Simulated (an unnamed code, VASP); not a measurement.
## InAs: VASP beside the unnamed code

File INCAR:

```
SYSTEM = InAs
PREC = Accurate
ENCUT = 500
EDIFF = 1E-6
ISMEAR = 0
SIGMA = 0.15
LREAL = .FALSE.
LASPH = .TRUE.
NELM = 120
ALGO = Normal
ISIF = 2
LWAVE = .FALSE.
LCHARG = .FALSE.
NBANDS = 16
GGA_COMPAT = .FALSE.
```

The input KPOINTS:

```
Automatic mesh
0
G
  14 14 14
  0 0 0
```

POSCAR

```
InAs
1.0
    0.0000000000      2.7543114896      2.7543114896
    2.7543114896      0.0000000000      2.7543114896
    2.7543114896      2.7543114896      0.0000000000
In As
1 1
Direct
    0.4776364237      0.5223635763      0.5223635763
    0.0342723764     -0.0342723764     -0.0342723764
```

Input for the unnamed code:

```yaml
crystal:
  lattice:
    - [0.0, 2.7543114896, 2.7543114896]
    - [2.7543114896, 0.0, 2.7543114896]
    - [2.7543114896, 2.7543114896, 0.0]
  atoms:
    - { symbol: In, position: [0.4776364237, 0.5223635763, 0.5223635763] }
    - { symbol: As, position: [0.0342723764, -0.0342723764, -0.0342723764] }
basis:
  ecutwfc: 420
kpoints:
  mp_grid: { grid: [14, 14, 14] }
hamiltonian:
  xc: lda
  pseudopotentials: { kind: paw, paw: { folder: soft_1 } }
scf:
  occupations: { method: gaussian, width: 0.15 }
output:
  forces: true
  stress: true
  eigenvalues: true
```

Change from the starting cell: mode 4 frozen in at -0.192 Å, equal normal strain along x, y and z -0.0167.

Alike in both runs: task single point; functional LDA; k mesh 14 × 14 × 14; occupations gaussian, width 0.15 eV; no spin polarisation.

|  | VASP | unnamed code |
| --- | --- | --- |
| version | VASP 6.6.1 | unnamed code |
| potentials or method | VASP PAW LDA potentials, release 64 (In_d, As), cutoff 500 eV | scalar-relativistic, plane waves, PAW |
| valence electrons in the cell | 18 | 28 |

```tsv
	VASP	unnamed code	unnamed code less VASP
gap on the k mesh at the Fermi level (eV)	none	none	-
pressure (GPa)	8.2	7.8	-0.44
traceless stress, the component that is largest in VASP (GPa)	10.34	10.26	-0.076
rms of the force components (eV/Å)	1.006	0.993	-0.0138
```

LDA's correlation is that of Perdew and Zunger in VASP and of Perdew and Wang (1992) in the unnamed code. Atom by atom the forces differ by 0.014 eV/Å (rms over components). A gap of «none» marks a metal or a gap that the smearing closes. VASP's potentials hold 18 valence electrons a cell and the unnamed code's 28, so a difference there can come from the potentials and not from the codes.

Time and hardware:

|  | VASP | unnamed code |
| --- | --- | --- |
| wall time | not given | 31 s |
| run on | 1 core | 1 thread |
| processor | Intel Xeon 6975P-C | Arm Neoverse N1 |
| launch command | `mpirun -np 1 vasp_std > vasp.out` | `dft run input.yaml --threads 1 --pin off --max-ram 2048MiB --backend cpu --events-out ev --progress --plain --runs-dir out` |

Each run was timed once on a shared host, so it is rough. A run may also have computed things that aren't shown. The unnamed code was a development build.
